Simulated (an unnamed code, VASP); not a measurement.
# CoO in VASP and in the unnamed code

The input INCAR:

```
SYSTEM = CoO
PREC = Accurate
ENCUT = 520
EDIFF = 1E-8
ISMEAR = -1
SIGMA = 0.05
LREAL = .FALSE.
LASPH = .TRUE.
NELM = 200
ALGO = Normal
ISIF = 2
LWAVE = .FALSE.
LCHARG = .FALSE.
ISPIN = 2
MAGMOM = 3 0
LORBIT = 11
LMAXMIX = 4
LDAU = .TRUE.
LDAUTYPE = 2
LDAUL = 2 -1
LDAUU = 3.4 0
LDAUJ = 0 0
LDAUPRINT = 1
GGA = PE
LEFG = .TRUE.
NBANDS = 22
GGA_COMPAT = .FALSE.
```

KPOINTS

```
Automatic mesh
0
G
  15 15 15
  0 0 0
```

The input POSCAR:

```
CoO
1.0
   -1.5080000000      1.5080000000      2.1072475377
    1.5080000000     -1.5080000000      2.1072475377
    1.5080000000      1.5080000000     -2.1072475377
Co O
1 1
Direct
    0.0000000000      0.0000000000      0.0000000000
    0.5000000000      0.5000000000      0.0000000000
```

Input for the unnamed code:

```yaml
crystal:
  lattice:
    - [-1.508, 1.508, 2.1072475377]
    - [1.508, -1.508, 2.1072475377]
    - [1.508, 1.508, -2.1072475377]
  atoms:
    - { symbol: Co, position: [0.0, 0.0, 0.0], spin: 3.0 }
    - { symbol: O, position: [0.5, 0.5, 0.0] }
magnetization:
  spin_polarized: true
kpoints:
  mp_grid: { grid: [15, 15, 15] }
scf:
  occupations: { method: fermi_dirac, width: 0.05 }
hamiltonian:
  xc: pbe
  pseudopotentials: { kind: paw }
  hubbard: [{ species: Co, l: d, u_eff: 3.4 }]
output:
  forces: true
  stress: true
  populations: true
  efg:
    quadrupole_moments_barn: { Co: 0.42, O: -0.02558 }
    contact_densities: true
```

Alike in both runs: task electric field gradients; functional PBE; k mesh 15 × 15 × 15; occupations fermi-dirac, width 0.05 eV; collinear spin; Hubbard terms Co d U = 3.4 eV.

|  | VASP | unnamed code |
| --- | --- | --- |
| version | VASP 6.6.1 | unnamed code |
| potentials or method | VASP PAW PBE potentials, release 64 (Co_sv, O) | plane-wave PAW, scalar-relativistic |
| plane-wave cutoff (eV) | 520 | 420 |
| valence electrons in the cell | 23 | 23 |

```tsv
	VASP	unnamed code	unnamed code less VASP
net moment per atom (μB)	1.50	1.50	0.000
size of the moment on the site where the two differ most (μB)	2.69	2.59	-0.100
size of Vzz on the site where it differs most (V/Å²)	11.2	12.7	+1.53
```

Site moments also hang on the region over which each program counts them. The programs project onto different local orbitals, so the same U acts differently, and such runs can settle in different states. The unnamed code's warnings: look outside group, minimisation memory short, reached outside group, stability check not made.

How long it took:

|  | VASP | unnamed code |
| --- | --- | --- |
| wall time | not given | 5.9 min |
| run on | 1 core | 1 thread |
| processor | Intel Xeon Platinum 8259CL (Skylake/Cascade Lake) | Arm Neoverse V2 |
| launch command | `mpirun -np 1 vasp_std > vasp.out` | `dft run input.yaml --threads 1 --pin off --max-ram 3072MiB --backend cpu --events-out ev --progress --plain --runs-dir out` |

Each run was timed once on a host shared with other jobs, which can slow it. A time includes anything else that the run computed. The unnamed code was a development build.
